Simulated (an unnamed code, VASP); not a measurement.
## Nb: VASP beside the unnamed code

File INCAR:

```
PREC     = Accurate       # precision mode
ENCUT    = 600            # plane-wave cutoff, eV
EDIFF    = 1E-7           # SCF threshold, eV
ISMEAR   = 0              # smearing method
SIGMA    = 0.1            # smearing width, eV
LREAL    = False          # projectors in reciprocal space
LASPH    = True           # aspherical terms in the spheres
NELM     = 100            # most SCF steps
ALGO     = Fast           # electronic algorithm
ISIF     = 3              # what is computed and relaxed
LWAVE    = False          # write WAVECAR
LCHARG   = False          # write CHGCAR
GGA      = PE             # functional
IBRION   = 2              # ionic algorithm
NSW      = 100            # ionic steps
EDIFFG   = -0.01          # ionic threshold
```

Contents of KPOINTS:

```
regular mesh
0
Gamma
  24 24 10
```

File POSCAR:

```
Nb
1.0
    2.8481571483      0.0000000000      0.0000000000
   -1.4240785741      2.4665764444      0.0000000000
    0.0000000000      0.0000000000      5.3139982771
Nb
2
Direct
    0.3333333333      0.6666666667      0.2500000000
    0.6666666667      0.3333333333      0.7500000000
```

Input for the unnamed code:

```yaml
crystal:
  lattice:
    - [2.8481571483, 0.0, 0.0]
    - [-1.4240785741, 2.4665764444, 0.0]
    - [0.0, 0.0, 5.3139982771]
  atoms:
    - { symbol: Nb, position: [0.3333333333, 0.6666666667, 0.25] }
    - { symbol: Nb, position: [0.6666666667, 0.3333333333, 0.75] }
basis:
  ecutwfc: 420
kpoints:
  mp_grid: { grid: [24, 24, 10] }
hamiltonian:
  xc: pbe
scf:
  occupations: { method: gaussian, width: 0.1 }
output:
  forces: true
  stress: true
  eigenvalues: true
relax:
  adjacent_minimum: "off"
  f_tol: 0.01
  max_steps: 80
  cell: { stress_tol: 0.05 }
```

Alike in both runs: task relaxation of cell and atoms; functional PBE; k mesh 24 × 24 × 10; occupations gaussian, width 0.1 eV; no spin polarisation.

|  | VASP | unnamed code |
| --- | --- | --- |
| version | VASP 6.6.1 | unnamed code |
| potentials or method | VASP PAW PBE potentials, release 64 (Nb_sv) | scalar-relativistic, plane waves, PAW |
| plane-wave cutoff (eV) | 600 | 420 |
| valence electrons in the cell | 26 | 26 |

|  | VASP | unnamed code | unnamed code less VASP |
| --- | --- | --- | --- |
| gap on the k mesh at the Fermi level, each at its own relaxed structure (eV) | none | none | - |
| relaxed volume (Å³/atom) | 18.63 | 18.67 | +0.034 |
| relaxed length of the cell vector where the two differ most in proportion (Å) | 5.232 | 5.239 | +0.0071 |

A gap of «none» marks a metal or a gap that the smearing closes.
